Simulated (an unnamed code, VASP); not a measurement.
# One calculation of CdInS2, two programs

```
CELL_PARAMETERS angstrom
4.32157 0.00000 0.00000
-2.16078 3.74259 0.00000
0.00000 0.00000 6.33888
ATOMIC_POSITIONS crystal
Cd 0.00000 0.00000 0.00000
In 0.00000 0.00000 0.50000
S 0.66667 0.33333 0.75786
S 0.33333 0.66667 0.24214
```

Alike in both runs: task single point; functional PBE; k mesh 15 × 15 × 8; occupations gaussian, width 0.15 eV; no spin polarisation.

|  | VASP | unnamed code |
| --- | --- | --- |
| version | VASP 6.6.1 | unnamed code |
| potentials or method | VASP PAW PBE potentials, release 64 (Cd, In_d, S) | scalar-relativistic, plane waves, PAW |
| plane-wave cutoff (eV) | 520 | 420 |
| valence electrons in the cell | 37 | 45 |

|  | VASP | unnamed code | unnamed code less VASP |
| --- | --- | --- | --- |
| gap on the k mesh at the Fermi level (eV) | none | none | - |
| pressure (GPa) | -5.2 | -5.3 | -0.07 |
| traceless stress, the component that is largest in VASP (GPa) | 5.65 | 5.65 | -0.002 |
| rms of the force components (eV/Å) | 0.074 | 0.080 | +0.0056 |

Atom by atom the forces differ by 0.006 eV/Å (rms over components). A gap of «none» marks a metal or a gap that the smearing closes. With one functional, cell and mesh, what is left measures potentials, basis and numerics. VASP's potentials hold 37 valence electrons a cell and the unnamed code's 45, so a difference there can come from the potentials and not from the codes.

Time and hardware:

- unnamed code: 18 s of wall time on 2 threads of an Intel Xeon at 2.7 GHz, started by `dft run input.yaml --threads 2 --pin off --max-ram 4096MiB --backend cpu --events-out ev --progress --plain --runs-dir out`.

Each time is that of a single run on a shared host, so it is rough. A run may also have computed things that aren't shown. The unnamed code was a development build. These times show the scale of the cost.
